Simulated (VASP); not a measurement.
# LaB6 (P-6m2) in VASP: single point with PBE

Aim: the single point of LaB6 with PBE.

Everything below comes from runs of VASP 6.6.1. Logs are shortened: lines on timing, memory, paths and dates and some standing lists are left out, and cuts for length are marked.

## (1) The cell of the first run

It takes space group P-6m2 (No. 187, hexagonal). The conventional cell has a = 6.986 Å, b = 6.986 Å, c = 2.952 Å, α = 90.00°, β = 90.00°, γ = 120.00°. La (site symmetry -6m2) has 6 B at 2.76 Å and 2 La at 2.95 Å within 3.6 Å. Within 2.1 Å of B (site symmetry m) lie 2 B at 1.59 to 1.65 Å.

The cell was generated, and may not be a known phase.

## (2) Single point, PBE

File INCAR:

```
SYSTEM = LaB6
PREC = Accurate
ENCUT = 500
EDIFF = 1E-6
ISMEAR = 0
SIGMA = 0.2
LREAL = .False.
LASPH = .True.
NELM = 200
ALGO = Normal
ISIF = 2
LWAVE = .False.
LCHARG = .False.
GGA = PE
NBANDS = 24
GGA_COMPAT = .False.
LMAXMIX = 6
```

File KPOINTS:

```
Automatic mesh
0
Gamma
  4 4 5
  0 0 0
```

File POSCAR:

```
LaB6
1.0
    6.9860420957      0.0000000000      0.0000000000
   -3.4930210478      6.0500899268      0.0000000000
    0.0000000000      0.0000000000      2.9524523701
La B
1 6
Direct
    0.3333333300      0.6666666700      0.0000000000
    0.8973905942      0.5666841358      0.0000000000
    0.4333158642      0.3307064684      0.0000000000
    0.6692935316      0.1026094058      0.0000000000
    0.4333158642      0.1026094058      0.0000000000
    0.6692935316      0.5666841358      0.0000000000
    0.8973905942      0.3307064684      0.0000000000
```

Potentials or basis: VASP PAW PBE potentials, release 64 (La, B).

Started as:

```
$ cat potpaw_PBE.64/La/POTCAR potpaw_PBE.64/B/POTCAR > POTCAR
$ mpirun -np 1 vasp_std > vasp.out
```

OUTCAR:

```text
SYSTEM = LaB6
   PREC = Accurate
   ENCUT = 500
   EDIFF = 1E-6
   ISMEAR = 0
   LREAL = .False.
   LASPH = .True.
   NELM = 200
   ISIF = 2
   GGA = PE

 ion  position               nearest neighbor table
   1  0.333  0.667  0.000-   3 2.76   6 2.76   5 2.76   2 2.76   4 2.76   7 2.76
   2  0.897  0.567  0.000-   6 1.59   7 1.65   1 2.76
   3  0.433  0.331  0.000-   5 1.59   6 1.65   1 2.76
   4  0.669  0.103  0.000-   7 1.59   5 1.65   1 2.76
   5  0.433  0.103  0.000-   3 1.59   4 1.65   1 2.76
   6  0.669  0.567  0.000-   2 1.59   3 1.65   1 2.76
   7  0.897  0.331  0.000-   4 1.59   2 1.65   1 2.76

  LATTYP: Found a hexagonal cell.
 ALAT       =     6.9860420957
 C/A-ratio  =     0.4226216117

  Lattice vectors:

 A1 = (   6.9860420957,   0.0000000000,   0.0000000000)
 A2 = (  -3.4930210478,   6.0500899268,   0.0000000000)
 A3 = (   0.0000000000,   0.0000000000,   2.9524523701)

Analysis of symmetry for initial positions (statically):
=====================================================================
 Subroutine PRICEL returns:
 Original cell was already a primitive cell.

 Routine SETGRP: Setting up the symmetry group for a
 hexagonal supercell.

 Subroutine GETGRP returns: Found 12 space group operations
 (whereof 12 operations were pure point group operations)
 out of a pool of 24 trial point group operations.

The static configuration has the point symmetry D_3h.

Analysis of symmetry for dynamics (positions and initial velocities):
=====================================================================
 Subroutine PRICEL returns:
 Original cell was already a primitive cell.

 Routine SETGRP: Setting up the symmetry group for a
 hexagonal supercell.

 Subroutine GETGRP returns: Found 12 space group operations
 (whereof 12 operations were pure point group operations)
 out of a pool of 24 trial point group operations.

The dynamic configuration has the point symmetry D_3h.

 Subroutine INISYM returns: Found 12 space group operations
 (whereof 12 operations are pure point group operations),
 and found     1 'primitive' translations

----------------------------------------------------------------------------------------

                                     Primitive cell

  volume of cell :     124.7889

  direct lattice vectors                    reciprocal lattice vectors
     6.986042096  0.000000000  0.000000000     0.143142567  0.082643400  0.000000000
    -3.493021048  6.050089927  0.000000000     0.000000000  0.165286799  0.000000000
     0.000000000  0.000000000  2.952452370     0.000000000  0.000000000  0.338701484

  length of vectors
     6.986042096  6.986042096  2.952452370     0.165286799  0.165286799  0.338701484

  position of ions in fractional coordinates (direct lattice)
     0.333333330  0.666666670  0.000000000
     0.897390594  0.566684136  0.000000000
     0.433315864  0.330706468  0.000000000
     0.669293532  0.102609406  0.000000000
     0.433315864  0.102609406  0.000000000
     0.669293532  0.566684136  0.000000000
     0.897390594  0.330706468  0.000000000

  ion indices of the primitive-cell ions
   primitive index   ion index
                 1           1
                 2           2
                 3           3
                 4           4
                 5           5
                 6           6
                 7           7

----------------------------------------------------------------------------------------

 KPOINTS: Automatic mesh

Automatic generation of k-mesh.
 Grid dimensions read from file:
 generate k-points for:    4    4    5

 Generating k-lattice:

  Cartesian coordinates                     Fractional coordinates (reciprocal lattice)
     0.035785642  0.020660850  0.000000000     0.250000000  0.000000000  0.000000000
     0.000000000  0.041321700  0.000000000     0.000000000  0.250000000  0.000000000
     0.000000000  0.000000000  0.067740297     0.000000000  0.000000000  0.200000000

  Length of vectors
     0.041321700  0.041321700  0.067740297

  Shift w.r.t. Gamma in fractional coordinates (k-lattice)
     0.000000000  0.000000000  0.000000000

 Subroutine IBZKPT returns following result:
 ===========================================

 Found     12 irreducible k-points:

 Following reciprocal coordinates:
            Coordinates               Weight
  0.000000  0.000000  0.000000      1.000000
  0.250000 -0.000000  0.000000      6.000000
  0.500000 -0.000000  0.000000      3.000000
  0.250000  0.250000  0.000000      6.000000
  0.000000  0.000000  0.200000      2.000000
  0.250000 -0.000000  0.200000     12.000000
  0.500000 -0.000000  0.200000      6.000000
  0.250000  0.250000  0.200000     12.000000
  0.000000  0.000000  0.400000      2.000000
  0.250000 -0.000000  0.400000     12.000000
  0.500000 -0.000000  0.400000      6.000000
  0.250000  0.250000  0.400000     12.000000
   k-points           NKPTS =     12   k-points in BZ     NKDIM =     12   number of bands    NBANDS=     24
   number of dos      NEDOS =    301   number of ions     NIONS =      7
   total plane-waves  NPLWV =  69984
   dimension x,y,z NGX =    54 NGY =   54 NGZ =   24
   dimension x,y,z NGXF=   108 NGYF=  108 NGZF=   48
   ions per type =               1   6
   NGX,Y,Z   is equivalent  to a cutoff of  12.85, 12.85, 13.51 a.u.
   NGXF,Y,Z  is equivalent  to a cutoff of  25.70, 25.70, 27.03 a.u.
 SYSTEM =  LaB6
   PREC   = accura    normal or accurate (medium, high low for compatibility)
   ISTART =      0    job   : 0-new  1-cont  2-samecut
   ICHARG =      2    charge: 1-file 2-atom 10-const
   ISPIN  =      1    spin polarized calculation?
   LNONCOLLINEAR =      F non collinear calculations
   LSORBIT =      F    spin-orbit coupling
   LASPH  =      T    aspherical Exc in radial PAW
   ENCUT  =  500.0 eV  36.75 Ry    6.06 a.u.  12.74 12.74  5.38*2*pi/ulx,y,z
   NELM   =    200;   NELMIN=  2; NELMDL= -5     # of ELM steps
   EDIFF  = 0.1E-05   stopping-criterion for ELM
   LREAL  =      F    real-space projection
   EDIFFG = 0.1E-04   stopping-criterion for IOM
   NSW    =      0    number of steps for IOM
   IBRION =     -1    ionic relax: 0-MD 1-quasi-New 2-CG
   NFREE  =      0    steps in history (QN), initial steepest desc. (CG)
   ISIF   =      2    stress and relaxation
   ISYM   =      2    0-nonsym 1-usesym 2-fastsym
   POTIM  = 0.5000    time-step for ionic-motion
   TEBEG  =    0.0;   TEEND  =   0.0 temperature during run
   PSTRESS=    0.0 pullay stress
   NELECT =      29.0000    total number of electrons
   NUPDOWN=      -1.0000    fix difference up-down
   EMIN   =  10.00;   EMAX   =-10.00  energy-range for DOS
   EFERMI =   0.00;   METHOD = LEGACY
   ISMEAR =     0;   SIGMA  =   0.20  broadening in eV -4-tet -1-fermi 0-gaus
   EFERMI_NEDOS =   21; number of points for ismear=-14 and -15
   IALGO  =     38    algorithm
   IMIX   =      4    mixing-type and parameters
     AMIX     =   0.40;   BMIX     =  1.00
     AMIX_MAG =   1.60;   BMIX_MAG =  1.00
  volume/ion in A,a.u.               =      17.83       120.30
  Fermi-wavevector in a.u.,A,eV,Ry     =   1.006504  1.902017 13.783387  1.013050
  Thomas-Fermi vector in A             =   2.139251
   LORBIT       =      0    0 simple, 1 ext, 2 COOP (PROOUT), +10 PAW based schemes
   GGA     = PE    functional components
   LHFCALC =     F    Hartree Fock is set to
   AEXX    =    0.0000 exact exchange contribution
   IVDW    =     0    specifies the selected vdW correction
   LEPSILON=     F    determine dielectric tensor
   LRPA    =     F    only Hartree local field effects (RPA)
 non-spin polarized calculation
 Gauss-broadening in eV      SIGMA  =   0.20
  energy-cutoff  :      500.00
  volume of cell :      124.79
 maximum number of plane-waves:      3190
 NGX is ok and might be reduce to    54

 number of electron      29.0000001 magnetization

 Free energy of the ion-electron system (eV)
  ---------------------------------------------------
  ext. energy  EPLUGINS =         0.00000000
  ---------------------------------------------------
  free energy    TOTEN  =       -34.85387810 eV

  energy without entropy =      -34.76901932  energy(sigma->0) =      -34.81144871

 E-fermi :   2.6004     XC(G=0):  -8.6797

 val. band max:        2.4047050015   @ k =   0.2500   0.2500   0.2000
 cond. band min:       2.6084236780   @ k =   0.2500  -0.0000   0.4000
 fundamental gap:      0.2037186765
 Fermi energy:         2.6004364014

 k-point     1 :       0.0000    0.0000    0.0000
  band No.  band energies     occupation
      1     -30.1720      2.00000
      2     -13.9934      2.00000
      3     -13.9934      2.00000
      4     -11.7652      2.00000
      5      -8.3279      2.00000
      6      -5.7154      2.00000
[... 16 lines left out ...]
     23       5.1485      0.00000
     24       5.6917      0.00000

 k-point     2 :       0.2500   -0.0000    0.0000
  band No.  band energies     occupation
      1     -30.1720      2.00000
      2     -13.9984      2.00000
      3     -13.9943      2.00000
      4     -11.7651      2.00000
      5      -8.2447      2.00000
      6      -5.8384      2.00000
[... 16 lines left out ...]
     23       5.2032      0.00000
     24       5.5459      0.00000

 k-point     3 :       0.5000   -0.0000    0.0000
  band No.  band energies     occupation
      1     -30.1720      2.00000
      2     -14.0035      2.00000
      3     -13.9953      2.00000
      4     -11.7651      2.00000
      5      -8.1534      2.00000
      6      -5.9666      2.00000
[... 16 lines left out ...]
     23       5.3301      0.00000
     24       5.3663      0.00000
[... 190 lines left out ...]
 k-point    11 :       0.5000   -0.0000    0.4000
  band No.  band energies     occupation
      1     -29.5221      2.00000
      2     -15.5064      2.00000
      3     -13.4090      2.00000
      4     -13.4049      2.00000
      5      -6.8113      2.00000
      6      -4.5935      2.00000
[... 16 lines left out ...]
     23       4.7408      0.00000
     24       4.7912      0.00000

 k-point    12 :       0.2500    0.2500    0.4000
  band No.  band energies     occupation
      1     -29.5221      2.00000
      2     -15.5064      2.00000
      3     -13.4084      2.00000
      4     -13.4055      2.00000
      5      -6.8112      2.00000
      6      -4.5892      2.00000
[... 16 lines left out ...]
     23       4.7723      0.00000
     24       4.8667      0.00000

------------------------ aborting loop because EDIFF is reached ----------------------------------------

  FORCE on cell =-STRESS in cart. coord.  units (eV):
  Direction    XX          YY          ZZ          XY          YZ          ZX
  --------------------------------------------------------------------------------------
  -------------------------------------------------------------------------------------
  Total       -0.0673740     -0.0673740      0.0907056     -0.0000000      0.0000000      0.0000000
  in kB       -0.8650219     -0.8650219      1.1645788     -0.0000000      0.0000000      0.0000000
  external PRESSURE =      -0.1884884 kB  Pullay stress =       0.0000000 kB

 VOLUME and BASIS-vectors are now :
 -----------------------------------------------------------------------------
  energy-cutoff  :      500.00
  volume of cell :      124.79
      direct lattice vectors                 reciprocal lattice vectors
     6.986042096  0.000000000  0.000000000     0.143142567  0.082643400  0.000000000
    -3.493021048  6.050089927  0.000000000     0.000000000  0.165286799  0.000000000
     0.000000000  0.000000000  2.952452370     0.000000000  0.000000000  0.338701484

 POSITION                                       TOTAL-FORCE (eV/Angst)
 -----------------------------------------------------------------------------------
     -0.00000      4.03339      0.00000         0.000000     -0.000000      0.000000
      4.28977      3.42849      0.00000        -0.068346     -0.015225      0.000000
      1.87200      2.00080      0.00000         0.047358     -0.051577      0.000000
      4.31730      0.62080      0.00000         0.020988      0.066802     -0.000000
      2.66875      0.62080      0.00000        -0.020988      0.066802     -0.000000
      2.69627      3.42849      0.00000         0.068346     -0.015225     -0.000000
      5.11404      2.00080      0.00000        -0.047358     -0.051577     -0.000000
 -----------------------------------------------------------------------------------
    total drift:                                0.000066     -0.000038      0.000000

  FREE ENERGIE OF THE ION-ELECTRON SYSTEM (eV)
  ---------------------------------------------------
  free  energy   TOTEN  =       -34.8538780997 eV

  energy  without entropy=      -34.7690193218  energy(sigma->0) =      -34.81144871
```

Wall time 54 s (1 thread of Intel Xeon 8481C, shared host); peak memory 0.26 GiB.

What came out:

```
Free energy            : -34.8539 eV
Pressure               : 0.0 GPa
Largest force          : 0.070 eV/Å
Band gap on the k mesh : zero (an odd number of electrons rules out a gap without spin polarisation)
```

Forces in eV/Å, atoms in the order of the input:
```
La   0.000  0.000  0.000
B   -0.068 -0.015  0.000
B    0.047 -0.052  0.000
B    0.021  0.067  0.000
B   -0.021  0.067  0.000
B    0.068 -0.015  0.000
B   -0.047 -0.052  0.000
```

Stress tensor (GPa, compression positive):
```
-0.09  0.00  0.00
 0.00 -0.09  0.00
 0.00  0.00  0.12
```

Caveat: the k points lie up to 0.43 Å⁻¹ apart, too coarse for converged energies and pressures of a metal; spin-orbit coupling is left out, which moves the levels of the heavy elements; an odd number of electrons without spin polarisation forces a metal; a magnetic or distorted state may lie lower.

The gap in the log of VASP goes by the Fermi energy; the results here count the filled bands.